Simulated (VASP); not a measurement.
# Si15HC16 (a cell with a defect) in VASP: notebook

Si15HC16 (a cell with a defect) is run at these levels: PBE; tasks: single point.

Everything below comes from runs of VASP 6.6.1. Logs are shortened: lines on timing, memory, paths and dates and some standing lists are left out, and cuts for length are marked.

### 1 The cell of the first run

The cell holds a defect, 32 atoms: a = 6.188 Å, b = 6.188 Å, c = 10.129 Å, α = 90.00°, β = 90.00°, γ = 120.00°.

### 2 Single point, PBE

INCAR

```
SYSTEM = Si15HC16
PREC = Accurate
ENCUT = 520
EDIFF = 1E-6
ISMEAR = -1
SIGMA = 0.01
LREAL = Auto
LASPH = .TRUE.
NELM = 120
ALGO = Normal
ISIF = 2
LWAVE = .FALSE.
LCHARG = .FALSE.
GGA = PE
NELECT = 124.0
NBANDS = 84
GGA_COMPAT = .FALSE.
```

KPOINTS

```
Automatic mesh
0
G
  1 1 1
  0 0 0
```

POSCAR

```
Si15HC16
1.0
    6.1879230256      0.0000000581      0.0000000000
   -3.0939615631      5.3588985078      0.0000000000
    0.0000000000      0.0000000000     10.1287833594
Si C H
15 16 1
Direct
    0.3339926863      0.1636687921      0.9370438670
    0.0034534357      0.0017091195      0.6891869848
   -0.0077210977     -0.0072221810      0.1875198721
    0.3319461722      0.6632894308      0.9354188168
    0.1613357434      0.8374003792      0.4377285066
   -0.0071999410      0.4969556749      0.6901128024
   -0.0100716784      0.5045705482      0.1909169606
    0.8301676438      0.1621593267      0.9368923262
    0.6463730890      0.3102910700      0.4312684630
    0.4978938102     -0.0049753836      0.6874274581
    0.4939571091     -0.0049913445      0.1841262715
    0.8345051592      0.6675849327      0.9413088353
    0.6799325081      0.8437958830      0.4384562780
    0.5070822437      0.4996926234      0.6898108557
    0.5049574811      0.5060103997      0.1893408910
    0.3370344179      0.1651234623      0.7507438258
    0.1619882112      0.3367821896      0.2230617137
    0.0115774688      0.0148404361      0.5007960823
    0.0006105707      0.0017651079      0.0011036307
    0.3312954669      0.6596492251      0.7473998202
    0.1630288865      0.8356842358      0.2502396481
   -0.0507258478      0.5198237005      0.5079400374
   -0.0005011434      0.4953128660      0.0015839384
    0.8326664851      0.1625531072      0.7498673350
    0.6561546294      0.3264553251      0.2469351516
    0.4913604931     -0.0126080010      0.5009371043
    0.4968028244     -0.0049272750     -0.0007017928
    0.8373186185      0.6680737096      0.7577720265
    0.6634517976      0.8362454178      0.2502758640
    0.5636585944      0.5271570249      0.5078500408
    0.4968552435      0.4975076843      0.0004316549
    0.1385872782      0.2182670350      0.4771415141
```

Potentials or basis: VASP PAW PBE potentials, release 64 (Si, C, H).

Started as:

```sh
> cat potpaw_PBE.64/Si/POTCAR potpaw_PBE.64/C/POTCAR potpaw_PBE.64/H/POTCAR > POTCAR
> mpirun -np 1 vasp_gam > vasp.out
```

OUTCAR:

```text
SYSTEM = Si15HC16
   PREC = Accurate
   ENCUT = 520
   EDIFF = 1E-6
   ISMEAR = -1
   LREAL = Auto
   LASPH = .TRUE.
   NELM = 120
   ISIF = 2
   GGA = PE
   NELECT = 124.0

 ion  position               nearest neighbor table
   1  0.334  0.164  0.937-  27 1.88  16 1.89  31 1.90  19 1.90  11 3.06   2 3.07   8 3.07  12 3.08
                            14 3.08   4 3.09  10 3.09   4 3.10  12 3.11   8 3.11   3 3.13  15 3.15
   2  0.003  0.002  0.689-  24 1.88  16 1.89  18 1.91  28 1.92   1 3.07  13 3.08   5 3.08  10 3.08
                             8 3.08  14 3.09   6 3.09   6 3.10  14 3.10  10 3.11  12 3.12
   3  0.992  0.993  0.188-  21 1.87  29 1.87  17 1.88  19 1.89  15 3.01   7 3.01  12 3.04  13 3.04
                             5 3.07  11 3.09  11 3.10   8 3.10   1 3.13
   4  0.332  0.663  0.935-  31 1.89  27 1.89  23 1.90  20 1.90  10 3.08   6 3.08  14 3.08  11 3.08
                             8 3.09   1 3.09  12 3.09  12 3.10   1 3.10   8 3.10  15 3.12
   5  0.161  0.837  0.438-  18 1.87  22 1.87  26 1.88  21 1.90   9 2.97  13 3.00   7 3.07   3 3.07
                             2 3.08  10 3.11  11 3.13   6 3.14
   6  0.993  0.497  0.690-  28 1.88  22 1.88  24 1.89  20 1.90  14 3.01   8 3.08   4 3.08  10 3.08
                             2 3.09  12 3.10   2 3.10  10 3.10   5 3.14
   7  0.990  0.505  0.191-  17 1.85  21 1.87  25 1.88  23 1.92  15 3.01   3 3.01  12 3.05   9 3.06
                             5 3.07  11 3.08  11 3.11
   8  0.830  0.162  0.937-  19 1.89  24 1.89  27 1.89  23 1.90  12 3.07   1 3.07   6 3.08   2 3.08
                            11 3.08   4 3.09  10 3.09   3 3.10   4 3.10   1 3.11  12 3.11
   9  0.646  0.310  0.431-  30 1.83  22 1.83  25 1.87  26 1.87   5 2.97  13 3.00  11 3.02  15 3.05
                             7 3.06  10 3.10
  10  0.498  0.995  0.687-  16 1.89  26 1.89  20 1.90  24 1.90   4 3.08   2 3.08   6 3.08   8 3.09
                            13 3.09   1 3.09  14 3.09  14 3.09   9 3.10   6 3.10   5 3.11   2 3.11
  11  0.494  0.995  0.184-  27 1.87  29 1.88  25 1.89  21 1.90   9 3.02   1 3.06  15 3.06   7 3.08
                             4 3.08   8 3.08   3 3.09   3 3.10   7 3.11   5 3.13  15 3.13  13 3.15
  12  0.835  0.668  0.941-  28 1.86  19 1.89  31 1.91  23 1.91   3 3.04   7 3.05  15 3.07   8 3.07
                             1 3.08   4 3.09  14 3.09   6 3.10   4 3.10   1 3.11   8 3.11   2 3.12
  13  0.680  0.844  0.438-  30 1.85  18 1.89  26 1.89  29 1.91   9 3.00   5 3.00   3 3.04   2 3.08
                            10 3.09  15 3.11  14 3.14  11 3.15
  14  0.507  0.500  0.690-  30 1.87  20 1.89  16 1.90  28 1.90   6 3.01   4 3.08   1 3.08   2 3.09
                            12 3.09  10 3.09  10 3.09   2 3.10  13 3.14
  15  0.505  0.506  0.189-  25 1.87  17 1.87  29 1.87  31 1.91   7 3.01   3 3.01   9 3.05  11 3.06
                            12 3.07  13 3.11   4 3.12  11 3.13   1 3.15
  16  0.337  0.165  0.751-  10 1.89   1 1.89   2 1.89  14 1.90
  17  0.162  0.337  0.223-   7 1.85  15 1.87   3 1.88
  18  0.012  0.015  0.501-  32 1.13   5 1.87  13 1.89   2 1.91
  19  0.001  0.002  0.001-   8 1.89   3 1.89  12 1.89   1 1.90
  20  0.331  0.660  0.747-  14 1.89  10 1.90   4 1.90   6 1.90
  21  0.163  0.836  0.250-   3 1.87   7 1.87  11 1.90   5 1.90
  22  0.949  0.520  0.508-   9 1.83   5 1.87   6 1.88
  23  0.999  0.495  0.002-   8 1.90   4 1.90  12 1.91   7 1.92
  24  0.833  0.163  0.750-   2 1.88   6 1.89   8 1.89  10 1.90
[... 201 lines left out ...]
     AMIX_MAG =   1.60;   BMIX_MAG =  1.00
  volume/ion in A,a.u.               =      10.50        70.83
  Fermi-wavevector in a.u.,A,eV,Ry     =   1.174418  2.219329 18.765950  1.379258
  Thomas-Fermi vector in A             =   2.310816
   LORBIT       =      0    0 simple, 1 ext, 2 COOP (PROOUT), +10 PAW based schemes
   GGA     = PE    functional components
   LHFCALC =     F    Hartree Fock is set to
   AEXX    =    0.0000 exact exchange contribution
   IVDW    =     0    specifies the selected vdW correction
   LEPSILON=     F    determine dielectric tensor
   LRPA    =     F    only Hartree local field effects (RPA)
 non-spin polarized calculation
  energy-cutoff  :      520.00
  volume of cell :      335.88
 maximum number of plane-waves:      4519
 NGX is ok and might be reduce to    48

 number of electron     124.0000001 magnetization

 Free energy of the ion-electron system (eV)
  ---------------------------------------------------
  ext. energy  EPLUGINS =         0.00000000
  ---------------------------------------------------
  free energy    TOTEN  =      -224.57584178 eV

  energy without entropy =     -224.57584178  energy(sigma->0) =     -224.57584178

 E-fermi :   7.9011     XC(G=0): -10.9930

 val. band max:        7.5997787970   @ k =   0.0000   0.0000   0.0000
 cond. band min:       8.1727832120   @ k =   0.0000   0.0000   0.0000
 fundamental gap:      0.5730044150
 Fermi energy:         7.9010682402

 k-point     1 :       0.0000    0.0000    0.0000
  band No.  band energies     occupation
      1      -7.7253      2.00000
      2      -6.6241      2.00000
      3      -6.4686      2.00000
      4      -4.5166      2.00000
      5      -4.4412      2.00000
      6      -4.2459      2.00000
[... 66 lines left out ...]
     73      11.9726      0.00000
     74      12.3893      0.00000
 [bands above 74 left out]

------------------------ aborting loop because EDIFF is reached ----------------------------------------

  FORCE on cell =-STRESS in cart. coord.  units (eV):
  Direction    XX          YY          ZZ          XY          YZ          ZX
  --------------------------------------------------------------------------------------
  -------------------------------------------------------------------------------------
  Total        4.4697748      9.8256289    -18.6303049     -1.2240957      1.3635651     -0.1806843
  in kB       21.3215370     46.8698128    -88.8695184     -5.8391314      6.5044224     -0.8618926
  external PRESSURE =      -6.8927229 kB  Pullay stress =       0.0000000 kB

 VOLUME and BASIS-vectors are now :
 -----------------------------------------------------------------------------
  energy-cutoff  :      520.00
  volume of cell :      335.88
      direct lattice vectors                 reciprocal lattice vectors
     6.187923026  0.000000058  0.000000000     0.161605112  0.093302757  0.000000000
    -3.093961563  5.358898508  0.000000000    -0.000000002  0.186605511  0.000000000
     0.000000000  0.000000000 10.128783359     0.000000000  0.000000000  0.098728541

 POSITION                                       TOTAL-FORCE (eV/Angst)
 -----------------------------------------------------------------------------------
      1.56034      0.87708      9.49111        -0.217036      0.225674      0.791697
      0.01608      0.00916      6.98063         0.100948      0.218821      0.710195
      3.06853      5.32020      1.89935        -0.064838      1.087073      0.563916
      0.00187      3.55450      9.47465        -0.092940     -0.234332      0.856577
     -1.59255      4.48754      4.43366         0.484751     -0.398241     -0.171454
      4.60581      2.66314      6.99000         0.557982     -0.280554      0.711881
[... 24 lines left out ...]
      1.53523      2.66609      0.00437         0.439659      0.201537     -0.742196
      0.18226      1.16967      4.83286        -0.762689     -1.649551      0.192932
 -----------------------------------------------------------------------------------
    total drift:                                0.013486      0.020204      0.007328

  FREE ENERGIE OF THE ION-ELECTRON SYSTEM (eV)
  ---------------------------------------------------
  free  energy   TOTEN  =      -224.5758417840 eV

  energy  without entropy=     -224.5758417840  energy(sigma->0) =     -224.57584178
```

Run time: 64 s. Hardware: 1 thread of Intel Xeon 8481C, shared host; peak memory 0.4 GiB.

Results:

```yaml
Free_energy: -224.5758 eV
Largest_force: 1.828 eV/Å
```

Forces on the atoms (eV/Å):
```
Si  -0.217  0.226  0.792
Si   0.101  0.219  0.710
Si  -0.065  1.087  0.564
Si  -0.093 -0.234  0.857
Si   0.485 -0.398 -0.171
Si   0.558 -0.281  0.712
Si   0.868 -0.537  0.258
Si   0.055  0.236  0.792
Si   0.399  0.166 -0.023
Si   0.131 -0.024  0.680
Si  -0.117  0.132  0.585
Si  -0.092 -0.329  1.533
Si  -0.836  0.063 -0.517
Si  -0.371 -0.293  0.950
Si  -1.032 -0.623  0.277
C   -0.112  0.098 -0.769
C    0.147 -0.023 -1.292
C    0.378  1.569  0.232
C    0.078 -0.198 -0.779
C   -0.218  0.010 -0.705
C   -0.255 -0.458 -0.069
C   -0.985  0.471  0.122
C   -0.327  0.209 -0.812
C   -0.247  0.041 -0.628
C    0.110  0.326  0.063
C    0.077 -0.442 -1.083
C    0.056 -0.015 -0.548
C   -0.187  0.376 -1.520
C    0.676 -0.375  0.031
C    1.359  0.450  0.310
C    0.440  0.202 -0.742
H   -0.763 -1.650  0.193
```

Caveat: the k points lie up to 1.17 Å⁻¹ apart, too coarse for converged energies, forces and pressures; the cell carries a net charge on a neutralising background, which shifts energy and pressure; the cell is charged against a uniform background, so pressure and absolute levels hang on convention.

[end of part 1 of 2]
